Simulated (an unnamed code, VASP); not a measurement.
## TaSi2: VASP beside the unnamed code

```
Ta Si
1.0
     2.27125    1.31131    2.93454
    -2.27125    1.31131    2.93454
     0.00000   -2.62262    2.93454
Ta Si
1 2
Direct
  0.50000 0.50000 0.50000
  0.20018 0.20018 0.20018
  0.79982 0.79982 0.79982
```

Alike in both runs: functional PBE; k mesh 6 × 6 × 6; occupations gaussian, width 0.1 eV; no spin polarisation.

The unnamed code relaxed the structure, and its values are those at the end. VASP's run is a single point on that final structure, the one shown.

```csv
,VASP,unnamed code
version,VASP 6.6.1,unnamed code
potentials or method,"VASP PAW PBE potentials, release 64 (Ta_pv, Si)","scalar-relativistic, plane waves, PAW"
plane-wave cutoff (eV),520,420
valence electrons in the cell,19,21
```

```csv
,VASP,unnamed code,unnamed code less VASP
gap on the k mesh at the Fermi level (eV),none,none,-
pressure (GPa),0.1,0.1,-0.04
```

A gap of «none» marks a metal or a gap that the smearing closes. With one functional, cell and mesh, what is left measures potentials, basis and numerics. VASP's potentials hold 19 valence electrons a cell and the unnamed code's 21, so a difference there can come from the potentials and not from the codes.

Spin-orbit coupling is off throughout.

Time and hardware:

|  | VASP | unnamed code |
| --- | --- | --- |
| wall time | not given | 8.1 s |
| run on | 1 core | 1 thread |
| processor | Intel Xeon 8259CL | Intel Xeon 6975P-C (Granite Rapids) |
| launch command | `mpirun -np 1 vasp_std > vasp.out` | `dft run input.yaml --threads 1 --pin off --max-ram 2560MiB --backend cpu --events-out ev --progress --plain --runs-dir out` |

Each time is that of a single run on a host shared with other jobs, which can slow it. The unnamed code's time covers its whole relaxation, of 10 steps. The unnamed code was a development build. These times show the scale of the cost.
